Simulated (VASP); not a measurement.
# N (P6_3/mmc) in VASP: a series of runs, part 2 of 2

VASP 6.6.1.

## (3) Single point, r2SCAN

Input file POSCAR:

```
N
1.0
    2.5194737900      0.0000000000      0.0000000000
   -1.2597368900      2.1819283100      0.0000000000
    0.0000000000      0.0000000000      2.4460020000
N
2
Direct
    0.6666666667      0.3333333333      0.2500000000
    0.3333333333      0.6666666667      0.7500000000
```

Input file INCAR.step1:

```
SYSTEM = N
  ALGO = Normal
  EDIFF = 1E-5
  ENCUT = 660
  GGA = PE
  GGA_COMPAT = .False.
  ISMEAR = -1
  LASPH = .True.
  LCHARG = .False.
  LREAL = .False.
  LWAVE = .True.
  NBANDS = 12
  NELM = 120
  PREC = Accurate
  SIGMA = 0.05
```

Input file INCAR.step2:

```
SYSTEM = N
  ALGO = Normal
  EDIFF = 1E-6
  ENCUT = 660
  GGA_COMPAT = .False.
  ISIF = 2
  ISMEAR = -1
  ISTART = 1
  LASPH = .True.
  LCHARG = .False.
  LMIXTAU = .True.
  LREAL = .False.
  LWAVE = .False.
  METAGGA = R2SCAN
  NBANDS = 12
  NELM = 120
  PREC = Accurate
  SIGMA = 0.05
```

Input file KPOINTS:

```
k-points
0
Gamma
  6 6 6
  0 0 0
```

Potentials or basis: VASP PAW PBE potentials, release 64 (N).

Run with:

```console
cat potpaw_PBE.64/N/POTCAR > POTCAR
cp INCAR.step1 INCAR
mpirun -np 1 vasp_std > vasp.out
cp INCAR.step2 INCAR
mpirun -np 1 vasp_std > vasp.out
```

OUTCAR:

```text
SYSTEM = N
   EDIFF = 1E-6
   ENCUT = 660
   ISIF = 2
   ISMEAR = -1
   ISTART = 1
   LASPH = .True.
   LREAL = .False.
   METAGGA = R2SCAN
   NELM = 120
   PREC = Accurate

 ion  position               nearest neighbor table
   1  0.667  0.333  0.250-
   2  0.333  0.667  0.750-

  LATTYP: Found a hexagonal cell.
 ALAT       =     2.5194737900
 C/A-ratio  =     0.9708384385

  Lattice vectors:

 A1 = (   2.5194737900,   0.0000000000,   0.0000000000)
 A2 = (  -1.2597368900,   2.1819283100,   0.0000000000)
 A3 = (   0.0000000000,   0.0000000000,   2.4460020000)

Analysis of symmetry for initial positions (statically):
=====================================================================
 Subroutine PRICEL returns:
 Original cell was already a primitive cell.

 Routine SETGRP: Setting up the symmetry group for a
 hexagonal supercell.

 Subroutine GETGRP returns: Found 24 space group operations
 (whereof 12 operations were pure point group operations)
 out of a pool of 24 trial point group operations.

The static configuration has the point symmetry D_3d.
 The point group associated with its full space group is D_6h.
[... 174 lines left out ...]
      4       4.3744      2.00000
      5       4.3744      2.00000
      6       9.9205      0.00000
      7       9.9205      0.00000
      8      13.5600      0.00000
      9      22.5520      0.00000
     10      26.0514      0.00000
     11      33.5906      0.00000
     12      33.5906      0.00000
[... 331 lines left out ...]
 k-point    24 :       0.3333    0.0000    0.5000
  band No.  band energies     occupation
      1      -8.8569      2.00000
      2      -8.8569      2.00000
      3       0.3248      2.00000
      4       0.3248      2.00000
      5       6.4044      1.99931
      6       6.4044      1.99931
      7      11.3234      0.00000
      8      11.3234      0.00000
      9      27.0931      0.00000
     10      27.0931      0.00000
     11      37.7851      0.00000
     12      37.7851      0.00000

 [... further k-points ...]

------------------------ aborting loop because EDIFF is reached ----------------------------------------

  FORCE on cell =-STRESS in cart. coord.  units (eV):
  Direction    XX          YY          ZZ          XY          YZ          ZX
  --------------------------------------------------------------------------------------
  -------------------------------------------------------------------------------------
  Total        0.9604189      0.9604189      0.2793866      0.0000000      0.0000000      0.0000000
  in kB      114.4363940    114.4363944     33.2896359      0.0000003      0.0000000      0.0000000
  external PRESSURE =      87.3874747 kB  Pullay stress =       0.0000000 kB

 VOLUME and BASIS-vectors are now :
 -----------------------------------------------------------------------------
  energy-cutoff  :      660.00
  volume of cell :       13.45
      direct lattice vectors                 reciprocal lattice vectors
     2.519473790  0.000000000  0.000000000     0.396908277  0.229155099  0.000000000
    -1.259736890  2.181928310  0.000000000     0.000000000  0.458310200  0.000000000
     0.000000000  0.000000000  2.446002000     0.000000000  0.000000000  0.408830410

 POSITION                                       TOTAL-FORCE (eV/Angst)
 -----------------------------------------------------------------------------------
      1.25974      0.72731      0.61150         0.000000     -0.000000      0.000000
      0.00000      1.45462      1.83450        -0.000000      0.000000     -0.000000
 -----------------------------------------------------------------------------------
    total drift:                               -0.000000      0.000000      0.000000

  FREE ENERGIE OF THE ION-ELECTRON SYSTEM (eV)
  ---------------------------------------------------
  free  energy   TOTEN  =       -10.7026155097 eV

  energy  without entropy=      -10.6969952566  energy(sigma->0) =      -10.69980538
```

OUTCAR.step1:

```text
SYSTEM = N
   EDIFF = 1E-5
   ENCUT = 660
   GGA = PE
   ISMEAR = -1
[... 585 lines left out ...]
      1.25974      0.72731      0.61150         0.000000      0.000000      0.000000
      0.00000      1.45462      1.83450        -0.000000     -0.000000     -0.000000
 -----------------------------------------------------------------------------------
    total drift:                               -0.000000      0.000000      0.000000

  FREE ENERGIE OF THE ION-ELECTRON SYSTEM (eV)
  ---------------------------------------------------
  free  energy   TOTEN  =        -9.4347228494 eV

  energy  without entropy=       -9.4284234989  energy(sigma->0) =       -9.43157317
```

OSZICAR.step1:

```text
N       E                     dE             d eps       ncg     rms          rms(c)
DAV:   1     0.327469125670E+02    0.32747E+02   -0.68873E+03   696   0.993E+02
DAV:   2    -0.824016066085E+01   -0.40987E+02   -0.38985E+02   852   0.235E+02
DAV:   3    -0.941926362212E+01   -0.11791E+01   -0.11591E+01   812   0.308E+01
DAV:   4    -0.942406612547E+01   -0.48025E-02   -0.48019E-02   740   0.195E+00
DAV:   5    -0.942407159171E+01   -0.54662E-05   -0.54656E-05   808   0.736E-02    0.215E+00
DAV:   6    -0.942916709121E+01   -0.50955E-02   -0.28480E-03   768   0.490E-01    0.131E+00
DAV:   7    -0.943464186926E+01   -0.54748E-02   -0.62299E-03   760   0.726E-01    0.660E-02
DAV:   8    -0.943471587388E+01   -0.74005E-04   -0.70360E-05   752   0.824E-02    0.266E-02
DAV:   9    -0.943472284939E+01   -0.69755E-05   -0.85203E-06   548   0.301E-02
   1 F= -.94347228E+01 E0= -.94315732E+01  d E =-.629935E-02
```

It took 19 s on 1 thread of Intel Xeon Platinum 8375C at 2.90GHz (Ice Lake), shared host; peak memory 0.12 GiB.

Results:

```yaml
Free_energy: -10.7026 eV
Pressure: 8.7 GPa
Band_gap_on_the_k_mesh: zero (bands 5 and 6 overlap by 4.90 eV)
```

Stress tensor (GPa, compression positive):
```
11.44  0.00  0.00
 0.00 11.44  0.00
 0.00  0.00  3.33
```

Levels at points of the mesh, in eV from the Fermi level:
```
           k point  band 1  band 2  band 3  band 4  band 5  band 6  band 7  band 8  band 9  band 10
(0.00, 0.00, 0.00)  -23.16   -6.25   -4.95   -2.43   -2.43    3.12    3.12    6.76   15.75    19.25
(0.50, 0.00, 0.00)  -18.43  -15.23   -5.17   -2.32   -1.47    1.97    3.01    5.54   14.68    25.73
(0.00, 0.00, 0.50)  -18.01  -18.01    0.70    0.70    0.70    0.70    2.34    2.34   23.03    23.03
(0.50, 0.00, 0.50)  -14.18  -14.18   -8.85   -8.85   -0.72   -0.72    4.48    4.48   20.59    20.59
```

Caveat: the k points lie up to 0.48 Å⁻¹ apart, too coarse for converged energies and pressures of a metal; the PAW data sets were made with another functional, which shifts forces and pressure a little.
